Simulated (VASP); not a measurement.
Wanted: the native input for a VASP 6.6.1 run.

* Task: electric field gradients
* Functional: PBE
* Potentials or basis: VASP PAW PBE potentials, release 64 (Si, O)
* Cutoff: 520 eV
* k mesh: 12 × 12 × 12
* Occupations: fermi-dirac, width 0.05 eV
* Spin: no spin polarisation
* Dipole correction: no
* Further INCAR settings: ALGO = Normal; EDIFF = 1e-08; NBANDS = 15

The structure of SiO2 (fluorite type) lies in POSCAR:

```
SiO2
1.0
    0.0000000000      2.2903572460      2.2903572460
    2.2903572460      0.0000000000      2.2903572460
    2.2903572460      2.2903572460      0.0000000000
Si O
1 2
Direct
    0.0000000000      0.0000000000      0.0000000000
    0.2500000000      0.2500000000      0.2500000000
    0.7500000000      0.7500000000      0.7500000000
```

One way to write it, as run:

INCAR

```
PREC = Accurate
ENCUT = 520
EDIFF = 1E-8
ISMEAR = -1
SIGMA = 0.05
LREAL = F
LASPH = T
NELM = 60
ALGO = Normal
ISIF = 2
LWAVE = F
LCHARG = F
GGA = PE
LEFG = T
NBANDS = 15
```

KPOINTS

```
regular mesh
0
Gamma
  12 12 12
```

Potentials or basis: VASP PAW PBE potentials, release 64 (Si, O).

Command:

```sh
$ cat potpaw_PBE.64/Si/POTCAR potpaw_PBE.64/O/POTCAR > POTCAR
$ mpirun -np 1 vasp_std > vasp.out
```

It gave:

```yaml
Pressure: 0.4 GPa
Band_gap_on_the_k_mesh: 1.76 eV, indirect (least direct gap 2.01 eV)
```

Caveat: without QUAD_EFG the Cq values of the log hold for a quadrupole moment of 1 mb, not for the nuclei.

It took 8.2 s on 1 thread of Intel(R) Xeon(R) 6975P-C (Granite Rapids) (shared host), peak memory 0.14 GiB.
